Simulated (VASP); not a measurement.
Wanted: the native input for a VASP 6.6.1 run.

| Item | Value |
| --- | --- |
| Task | single point |
| Functional | PBE |
| Potentials or basis | VASP PAW PBE potentials, release 64 (Ti_sv, O) |
| Cutoff | 520 eV |
| k mesh | 8 × 8 × 6 |
| Occupations | fermi-dirac, width 0.05 eV |
| Spin | no spin polarisation |
| Dipole correction | no |
| Further INCAR settings | ALGO = Normal; EDIFF = 1e-06; NBANDS = 33 |

The structure of TiO2 lies in POSCAR:

```
TiO2
1.0
    2.6862106775     -2.6862766814     -0.0195702227
    2.6862106775      2.6862766814     -0.0195702227
   -2.6489284119      0.0000000000      4.8690083763
Ti O
2 4
Direct
    0.8748937032      0.1251062968      0.7500000000
    0.1251062968      0.8748937032      0.2500000000
    0.0816309037      0.3314176458      0.1629502757
    0.9183690963      0.6685823542      0.8370497243
    0.6685823542      0.9183690963      0.3370497243
    0.3314176458      0.0816309037      0.6629502757
```

One way to write it, as run:

INCAR

```
PREC = Accurate ; ENCUT = 520
EDIFF = 1E-6 ; ISMEAR = -1
SIGMA = 0.05 ; LREAL = F
LASPH = T ; NELM = 80
ALGO = Normal ; ISIF = 2
LWAVE = F ; LCHARG = F
GGA = PE ; NBANDS = 33
```

KPOINTS

```
Automatic mesh
0
Gamma
  8 8 6
```

Potentials or basis: VASP PAW PBE potentials, release 64 (Ti_sv, O).

The run is started by

```sh
$ cat potpaw_PBE.64/Ti_sv/POTCAR potpaw_PBE.64/O/POTCAR > POTCAR
$ mpirun -np 1 vasp_std > vasp.out
```

It gave:

| Property | Result |
| --- | --- |
| Pressure | 0.7 GPa |
| Largest force | 0.018 eV/Å |
| Band gap on the k mesh | 2.13 eV (least direct gap 2.41 eV) |

Wall time 2.6 min on 1 thread of Intel(R) Xeon(R) Platinum 8559C (Emerald Rapids) (shared host), peak memory 0.31 GiB.
